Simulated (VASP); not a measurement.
Input of a VASP 6.6.1 run:

POSCAR

```
PbO
1.0
    3.1793716484      0.0000000000      0.0000000000
    0.0000000000      3.1793716484      0.0000000000
    0.0000000000      0.0000000000      3.1793716484
Pb O
1 1
Direct
    0.0000000000      0.0000000000      0.0000000000
    0.5000000000      0.5000000000      0.5000000000
```

Contents of INCAR.step1:

```
PREC = Accurate
ENCUT = 520
EDIFF = 1E-5
ISMEAR = 0
SIGMA = 0.01
LREAL = F
LASPH = T
NELM = 80
ALGO = Normal
ISIF = 2
LWAVE = T
LCHARG = F
NBANDS = 17
GGA = PE
```

The input INCAR.step2:

```
PREC = Accurate
ENCUT = 520
EDIFF = 1E-6
ISMEAR = 0
SIGMA = 0.01
LREAL = F
LASPH = T
NELM = 80
ALGO = Normal
ISIF = 2
LWAVE = F
LCHARG = F
GGA = PE
LHFCALC = T
AEXX = 0.2
HFSCREEN = 0.1
PRECFOCK = Normal
NBANDS = 17
ISTART = 1
```

File KPOINTS:

```
Automatic mesh
0
Gamma
  4 4 4
```

Potentials or basis: VASP PAW PBE potentials, release 64 (Pb_d, O).

Launch:

```sh
$ cat potpaw_PBE.64/Pb_d/POTCAR potpaw_PBE.64/O/POTCAR > POTCAR
$ cp INCAR.step1 INCAR
$ mpirun -np 1 vasp_std > vasp.out
$ cp INCAR.step2 INCAR
$ mpirun -np 1 vasp_std > vasp.out
```

Q: What does it give for the band gap on the k mesh?

A: 0.66 eV.

Q: Estimate the pressure.

A: -0.8 GPa.

Caveat: the k points lie up to 0.49 Å⁻¹ apart; the structure was generated, so it needn't be the stable form of PbO; the PAW data sets were made with another functional, which shifts forces and pressure a little; spin-orbit coupling is left out, which moves the levels of the heavy elements. A k mesh can miss the band edges.

Time and hardware: the VASP run behind this (2 atoms in its input) took 2.6 min on one MPI rank of Intel Xeon 6975P-C (Granite Rapids). The host was shared with other jobs.
